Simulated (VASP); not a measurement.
# Ag (C2/m) in VASP: further runs

The runs below take Ag through electric field gradients, with r2SCAN.

Program: VASP 6.6.1. These are calculated values, not measurements. Logs are shortened: lines on timing, memory, paths and dates and some standing lists are left out, and cuts for length are marked.

**1. The cell of the first run**

It takes space group C2/m (No. 12, monoclinic). Conventional cell: a = 5.092 Å, b = 2.940 Å, c = 4.763 Å, α = 90.00°, β = 90.00°, γ = 90.00°. Ag (site symmetry m) has 10 Ag at 2.40 to 3.14 Å within 3.2 Å.

**2. Electric field gradients, r2SCAN (shortest bond scaled by 0.82)**

Input file POSCAR:

```
Ag
1.0
    2.9401015088      0.0000000000      0.0000000000
   -1.4700507544      2.5462025963      0.0000000000
    0.0000000000      0.0000000000      4.7629644442
Ag
2
Direct
    0.2733333333      0.6366666667      0.2050000000
    0.7266666667      0.3633333333      0.7950000000
```

Input file INCAR.step1:

```
ALGO     = Normal         # electronic algorithm
EDIFF    = 1E-5           # SCF threshold, eV
ENCUT    = 510            # plane-wave cutoff, eV
GGA      = PE             # functional
GGA_COMPAT= False        
ISMEAR   = -1             # smearing method
LASPH    = True           # aspherical terms in the spheres
LCHARG   = False          # write CHGCAR
LREAL    = False          # projectors in reciprocal space
LWAVE    = True           # write WAVECAR
NBANDS   = 26             # bands
NELM     = 120            # most SCF steps
PREC     = Accurate       # precision mode
SIGMA    = 0.05           # smearing width, eV
```

Input file INCAR.step2:

```
ALGO     = Normal         # electronic algorithm
EDIFF    = 1E-8           # SCF threshold, eV
ENCUT    = 510            # plane-wave cutoff, eV
GGA_COMPAT= False        
ISIF     = 2              # what is computed and relaxed
ISMEAR   = -1             # smearing method
ISTART   = 1            
LASPH    = True           # aspherical terms in the spheres
LCHARG   = False          # write CHGCAR
LEFG     = True         
LMIXTAU  = True         
LREAL    = False          # projectors in reciprocal space
LWAVE    = False          # write WAVECAR
METAGGA  = R2SCAN         # meta-GGA
NBANDS   = 26             # bands
NELM     = 120            # most SCF steps
PREC     = Accurate       # precision mode
SIGMA    = 0.05           # smearing width, eV
```

Input file KPOINTS:

```
k-points
0
Gamma
  12 12 6
```

Potentials or basis: VASP PAW PBE potentials, release 64 (Ag_sv_GW).

Started as:

```bash
> cat potpaw_PBE.64/Ag_sv_GW/POTCAR > POTCAR
> cp INCAR.step1 INCAR
> mpirun -np 1 vasp_std > vasp.out
> cp INCAR.step2 INCAR
> mpirun -np 1 vasp_std > vasp.out
```

OUTCAR:

```text
EDIFF = 1E-8
   ENCUT = 510
   ISIF = 2
   ISMEAR = -1
   ISTART = 1
   LASPH = True
   LREAL = False
   METAGGA = R2SCAN
   NELM = 120
   PREC = Accurate

 ion  position               nearest neighbor table
   1  0.273  0.637  0.205-   2 2.40
   2  0.727  0.363  0.795-   1 2.40

  LATTYP: Found a hexagonal cell.
 ALAT       =     2.9401015088
 C/A-ratio  =     1.6200000000

  Lattice vectors:

 A1 = (   2.9401015088,   0.0000000000,   0.0000000000)
 A2 = (  -1.4700507544,   2.5462025963,   0.0000000000)
 A3 = (   0.0000000000,   0.0000000000,   4.7629644442)

Analysis of symmetry for initial positions (statically):
=====================================================================
 Subroutine PRICEL returns:
 Original cell was already a primitive cell.

 Routine SETGRP: Setting up the symmetry group for a
 hexagonal supercell.

 Subroutine GETGRP returns: Found  4 space group operations
 (whereof  4 operations were pure point group operations)
 out of a pool of 24 trial point group operations.

The static configuration has the point symmetry C_2h.

Analysis of symmetry for dynamics (positions and initial velocities):
=====================================================================
 Subroutine PRICEL returns:
 Original cell was already a primitive cell.

 Routine SETGRP: Setting up the symmetry group for a
 hexagonal supercell.

 Subroutine GETGRP returns: Found  4 space group operations
 (whereof  4 operations were pure point group operations)
 out of a pool of 24 trial point group operations.

The dynamic configuration has the point symmetry C_2h.

 Subroutine INISYM returns: Found  4 space group operations
 (whereof  4 operations are pure point group operations),
 and found     1 'primitive' translations

----------------------------------------------------------------------------------------

                                     Primitive cell

  volume of cell :      35.6560

  direct lattice vectors                    reciprocal lattice vectors
     2.940101509  0.000000000  0.000000000     0.340124311  0.196370863  0.000000000
[... 118 lines left out ...]
  energy-cutoff  :      510.00
  volume of cell :       35.66
 maximum number of plane-waves:       966
 NGX is ok and might be reduce to    24

 number of electron      38.0000001 magnetization

 Free energy of the ion-electron system (eV)
  ---------------------------------------------------
  ext. energy  EPLUGINS =         0.00000000
  ---------------------------------------------------
  free energy    TOTEN  =       -37.79990845 eV

  energy without entropy =      -37.79299270  energy(sigma->0) =      -37.79645057

 E-fermi :   6.7428     XC(G=0): -12.8663

 val. band max:        6.7357044764   @ k =   0.5000   0.3333   0.3333
 cond. band min:       6.7509709438   @ k =   0.5000  -0.3333   0.3333
 fundamental gap:      0.0152664674
 Fermi energy:         6.7428410702

 k-point     1 :       0.0000    0.0000    0.0000
  band No.  band energies     occupation
      1     -87.9948      2.00000
      2     -87.9386      2.00000
      3     -50.8101      2.00000
      4     -50.5660      2.00000
      5     -50.5156      2.00000
      6     -50.5026      2.00000
[... 685 lines left out ...]
     25      19.9208      0.00000
     26      23.1946      0.00000

 [... further k-points ...]

------------------------ aborting loop because EDIFF is reached ----------------------------------------

  FORCE on cell =-STRESS in cart. coord.  units (eV):
  Direction    XX          YY          ZZ          XY          YZ          ZX
  --------------------------------------------------------------------------------------
  -------------------------------------------------------------------------------------
  Total        1.0078756     -0.0487986      3.4097152      0.9151067      1.0622587      1.8398859
  in kB       45.2881823     -2.1927295    153.2131606     41.1196758     47.7318510     82.6739793
  external PRESSURE =      65.4362044 kB  Pullay stress =       0.0000000 kB

 VOLUME and BASIS-vectors are now :
 -----------------------------------------------------------------------------
  energy-cutoff  :      510.00
  volume of cell :       35.66
      direct lattice vectors                 reciprocal lattice vectors
     2.940101509  0.000000000  0.000000000     0.340124311  0.196370863  0.000000000
    -1.470050754  2.546202596  0.000000000     0.000000000  0.392741725  0.000000000
     0.000000000  0.000000000  4.762964444     0.000000000  0.000000000  0.209953278

 POSITION                                       TOTAL-FORCE (eV/Angst)
 -----------------------------------------------------------------------------------
     -0.13230      1.62108      0.97641         0.982290      0.567126      3.421809
      1.60236      0.92512      3.78656        -0.982290     -0.567126     -3.421809
 -----------------------------------------------------------------------------------
    total drift:                               -0.000000      0.000000      0.000000

  FREE ENERGIE OF THE ION-ELECTRON SYSTEM (eV)
  ---------------------------------------------------
  free  energy   TOTEN  =       -37.7999084506 eV

  energy  without entropy=      -37.7929926975  energy(sigma->0) =      -37.79645057

 Electric field gradients (V/A^2)
---------------------------------------------------------------------
 ion       V_xx      V_yy      V_zz      V_xy      V_xz      V_yz
---------------------------------------------------------------------
   1      -7.737    -2.777    10.514    -4.301    -3.252    -1.877
   2      -7.737    -2.777    10.514    -4.301    -3.252    -1.877
---------------------------------------------------------------------

 Electric field gradients after diagonalization (V/A^2)
 (convention: |V_zz| > |V_xx| > |V_yy|)
----------------------------------------------------------------------
 ion       V_xx      V_yy      V_zz     asymmetry (V_yy - V_xx)/ V_zz
----------------------------------------------------------------------
   1     -10.880    -0.292    11.173       0.948
   2     -10.880    -0.292    11.173       0.948
----------------------------------------------------------------------

           NMR quadrupolar parameters

 Cq : quadrupolar parameter    Cq=e*Q*V_zz/h
 eta: asymmetry parameters     (V_yy - V_xx)/ V_zz
 Q  : nuclear electric quadrupole moment in mb (millibarn)
----------------------------------------------------------------------
 ion       Cq(MHz)       eta       Q (mb)
----------------------------------------------------------------------
   1       0.027       0.948       1.000
   2       0.027       0.948       1.000
----------------------------------------------------------------------
```

It took 16 min on 1 thread of Intel Xeon Platinum 8259CL at 2.50GHz (Skylake/Cascade Lake), shared host; peak memory 0.34 GiB.

Results:

```yaml
Free_energy: -37.7999 eV
Pressure: 6.5 GPa
Largest_force: 3.605 eV/Å
Band_gap_on_the_k_mesh: zero (bands 19 and 20 overlap by 7.19 eV)
Largest_electric_field_gradient_by_atom: Ag +11.2 V/Å²
```

Forces in eV/Å, atoms in the order of the input:
```
Ag   0.982  0.567  3.422
Ag  -0.982 -0.567 -3.422
```

Stress tensor (GPa, compression positive):
```
 4.53  4.11  8.27
 4.11 -0.22  4.77
 8.27  4.77 15.32
```

Electric field gradients, principal values (V/Å²):
```tsv
atom	least	middle	greatest (by size)
1 Ag	-0.292	-10.880	11.173
2 Ag	-0.292	-10.880	11.173
```

Caveat: the cell differs from its parent crystal (shortest bond scaled by 0.82); the stress differs along the axes, from -0 to 15 GPa; without QUAD_EFG the Cq values of the log hold for a quadrupole moment of 1 mb, not for the nuclei; the PAW data sets were made with another functional, which shifts forces and pressure a little.

**3. Electric field gradients, r2SCAN (shortest bond scaled by 0.76)**

Input file POSCAR:

```
Ag
1.0
    2.9401015088      0.0000000000      0.0000000000
   -1.4700507544      2.5462025963      0.0000000000
    0.0000000000      0.0000000000      4.7629644442
Ag
2
Direct
    0.2533333333      0.6266666667      0.1900000000
    0.7466666667      0.3733333333      0.8100000000
```

Input file INCAR.step1:

```
SYSTEM = Ag
PREC = Accurate
ENCUT = 510
ISMEAR = -1
SIGMA = 0.05
LREAL = .FALSE.
LASPH = .TRUE.
NELM = 120
NBANDS = 26
GGA = PE
ALGO = Normal
EDIFF = 1E-5
LWAVE = .TRUE.
LCHARG = .FALSE.
GGA_COMPAT = .FALSE.
```

Input file INCAR.step2:

```
SYSTEM = Ag
PREC = Accurate
ENCUT = 510
EDIFF = 1E-8
ISMEAR = -1
SIGMA = 0.05
LREAL = .FALSE.
LASPH = .TRUE.
NELM = 120
ALGO = Normal
ISIF = 2
LWAVE = .FALSE.
LCHARG = .FALSE.
METAGGA = R2SCAN
LMIXTAU = .TRUE.
LEFG = .TRUE.
NBANDS = 26
ISTART = 1
GGA_COMPAT = .FALSE.
```

Input file KPOINTS:

```
regular mesh
0
G
  12 12 6
  0 0 0
```

Potentials or basis: VASP PAW PBE potentials, release 64 (Ag_sv_GW).

Started as:

```bash
> cat potpaw_PBE.64/Ag_sv_GW/POTCAR > POTCAR
> cp INCAR.step1 INCAR
> mpirun -np 1 vasp_std > vasp.out
> cp INCAR.step2 INCAR
> mpirun -np 1 vasp_std > vasp.out
```

OUTCAR:

```text
SYSTEM = Ag
   PREC = Accurate
   ENCUT = 510
   EDIFF = 1E-8
   ISMEAR = -1
   LREAL = .FALSE.
   LASPH = .TRUE.
   NELM = 120
   ISIF = 2
   METAGGA = R2SCAN
   ISTART = 1

 ion  position               nearest neighbor table
   1  0.253  0.627  0.190-   2 2.22   2 2.65   2 2.65
   2  0.747  0.373  0.810-   1 2.22   1 2.65   1 2.65

  LATTYP: Found a hexagonal cell.
 ALAT       =     2.9401015088
 C/A-ratio  =     1.6200000000

  Lattice vectors:

 A1 = (   2.9401015088,   0.0000000000,   0.0000000000)
 A2 = (  -1.4700507544,   2.5462025963,   0.0000000000)
 A3 = (   0.0000000000,   0.0000000000,   4.7629644442)

Analysis of symmetry for initial positions (statically):
=====================================================================
 Subroutine PRICEL returns:
 Original cell was already a primitive cell.

 Routine SETGRP: Setting up the symmetry group for a
 hexagonal supercell.

 Subroutine GETGRP returns: Found  4 space group operations
 (whereof  4 operations were pure point group operations)
 out of a pool of 24 trial point group operations.

The static configuration has the point symmetry C_2h.

Analysis of symmetry for dynamics (positions and initial velocities):
=====================================================================
 Subroutine PRICEL returns:
 Original cell was already a primitive cell.

 Routine SETGRP: Setting up the symmetry group for a
 hexagonal supercell.

 Subroutine GETGRP returns: Found  4 space group operations
 (whereof  4 operations were pure point group operations)
[... 154 lines left out ...]
 fundamental gap:      0.0302206254
 Fermi energy:         6.8368267359

 k-point     1 :       0.0000    0.0000    0.0000
  band No.  band energies     occupation
      1     -88.0983      2.00000
      2     -87.9804      2.00000
      3     -51.1053      2.00000
      4     -50.6324      2.00000
      5     -50.5740      2.00000
      6     -50.5701      2.00000
[... 685 lines left out ...]
     25      20.0088      0.00000
     26      23.2489      0.00000

 [... further k-points ...]

------------------------ aborting loop because EDIFF is reached ----------------------------------------

  FORCE on cell =-STRESS in cart. coord.  units (eV):
  Direction    XX          YY          ZZ          XY          YZ          ZX
  --------------------------------------------------------------------------------------
  -------------------------------------------------------------------------------------
  Total        3.5344250      1.2714590      8.6472074      1.9597860      2.5474872      4.4123765
  in kB      158.8169046     57.1321180    388.5561926     88.0616083    114.4695509    198.2670395
  external PRESSURE =     201.5017384 kB  Pullay stress =       0.0000000 kB

 VOLUME and BASIS-vectors are now :
 -----------------------------------------------------------------------------
  energy-cutoff  :      510.00
  volume of cell :       35.66
      direct lattice vectors                 reciprocal lattice vectors
     2.940101509  0.000000000  0.000000000     0.340124311  0.196370863  0.000000000
    -1.470050754  2.546202596  0.000000000     0.000000000  0.392741725  0.000000000
     0.000000000  0.000000000  4.762964444     0.000000000  0.000000000  0.209953278

 POSITION                                       TOTAL-FORCE (eV/Angst)
 -----------------------------------------------------------------------------------
     -0.17641      1.59562      0.90496         2.472432      1.427459      6.542308
      1.64646      0.95058      3.85800        -2.472432     -1.427459     -6.542308
 -----------------------------------------------------------------------------------
    total drift:                                0.000000     -0.000000      0.000000

  FREE ENERGIE OF THE ION-ELECTRON SYSTEM (eV)
  ---------------------------------------------------
  free  energy   TOTEN  =       -36.9207736189 eV

  energy  without entropy=      -36.9149552507  energy(sigma->0) =      -36.91786443

 Electric field gradients (V/A^2)
---------------------------------------------------------------------
 ion       V_xx      V_yy      V_zz      V_xy      V_xz      V_yz
---------------------------------------------------------------------
   1     -12.996    -7.677    20.673    -4.605    -2.934    -1.694
   2     -12.996    -7.677    20.673    -4.605    -2.934    -1.694
---------------------------------------------------------------------

 Electric field gradients after diagonalization (V/A^2)
 (convention: |V_zz| > |V_xx| > |V_yy|)
----------------------------------------------------------------------
 ion       V_xx      V_yy      V_zz     asymmetry (V_yy - V_xx)/ V_zz
----------------------------------------------------------------------
   1     -15.968    -5.018    20.986       0.522
   2     -15.968    -5.018    20.986       0.522
----------------------------------------------------------------------

           NMR quadrupolar parameters

 Cq : quadrupolar parameter    Cq=e*Q*V_zz/h
 eta: asymmetry parameters     (V_yy - V_xx)/ V_zz
 Q  : nuclear electric quadrupole moment in mb (millibarn)
----------------------------------------------------------------------
 ion       Cq(MHz)       eta       Q (mb)
----------------------------------------------------------------------
   1       0.051       0.522       1.000
   2       0.051       0.522       1.000
----------------------------------------------------------------------
```

OUTCAR.step1:

```text
SYSTEM = Ag
   PREC = Accurate
   ENCUT = 510
   ISMEAR = -1
   LREAL = .FALSE.
   LASPH = .TRUE.
[... 918 lines left out ...]
     -0.17641      1.59562      0.90496         2.529366      1.460330      6.771873
      1.64646      0.95058      3.85800        -2.529366     -1.460330     -6.771873
 -----------------------------------------------------------------------------------
    total drift:                                0.000000     -0.000000      0.000000

  FREE ENERGIE OF THE ION-ELECTRON SYSTEM (eV)
  ---------------------------------------------------
  free  energy   TOTEN  =         0.3340406344 eV

  energy  without entropy=        0.3403504855  energy(sigma->0) =        0.33719556
```

OSZICAR.step1:

```text
N       E                     dE             d eps       ncg     rms          rms(c)
DAV:   1     0.812137379315E+03    0.81214E+03   -0.24930E+04 13864   0.183E+03
DAV:   2     0.449659615265E+02   -0.76717E+03   -0.72358E+03 12584   0.893E+02
DAV:   3    -0.692511621903E+00   -0.45658E+02   -0.43848E+02 20872   0.252E+02
DAV:   4    -0.176671818617E+01   -0.10742E+01   -0.10680E+01 18548   0.363E+01
DAV:   5    -0.178798318331E+01   -0.21265E-01   -0.21262E-01 21306   0.545E+00    0.896E+00
DAV:   6     0.234889560154E+00    0.20229E+01   -0.75826E+00 18608   0.528E+01    0.336E+00
DAV:   7     0.304779559442E+00    0.69890E-01   -0.25480E-01 19550   0.106E+01    0.194E+00
DAV:   8     0.334577376535E+00    0.29798E-01   -0.59089E-02 18272   0.449E+00    0.338E-01
DAV:   9     0.334109395243E+00   -0.46798E-03   -0.42108E-03 22552   0.124E+00    0.156E-01
DAV:  10     0.334033432565E+00   -0.75963E-04   -0.24406E-04 20838   0.297E-01    0.322E-02
DAV:  11     0.334040634364E+00    0.72018E-05   -0.15819E-05 11496   0.911E-02
   1 F= 0.33404063E+00 E0= 0.33719556E+00  d E =-.630985E-02
```

Wall time 12 min (1 thread of Intel Xeon 6975P-C (Granite Rapids), shared host); peak memory 0.33 GiB.

What came out:

```yaml
Free_energy: -36.9208 eV
Pressure: 20.2 GPa
Largest_force: 7.138 eV/Å
Band_gap_on_the_k_mesh: zero (bands 19 and 20 overlap by 6.86 eV)
Largest_electric_field_gradient_by_atom: Ag +21.0 V/Å²
```

Forces on the atoms (eV/Å):
```
Ag   2.472  1.427  6.542
Ag  -2.472 -1.427 -6.542
```

Stress tensor (GPa, compression positive):
```
15.88  8.81 19.83
 8.81  5.71 11.45
19.83 11.45 38.86
```

Electric field gradients, principal values (V/Å²):
```csv
atom,least,middle,greatest (by size)
1 Ag,-5.018,-15.968,20.986
2 Ag,-5.018,-15.968,20.986
```

Caveat: the cell differs from its parent crystal (shortest bond scaled by 0.76); the stress differs along the axes, from 6 to 39 GPa; without QUAD_EFG the Cq values of the log hold for a quadrupole moment of 1 mb, not for the nuclei; the PAW data sets were made with another functional, which shifts forces and pressure a little.

The gap in the log of VASP goes by the Fermi energy; the results here count the filled bands.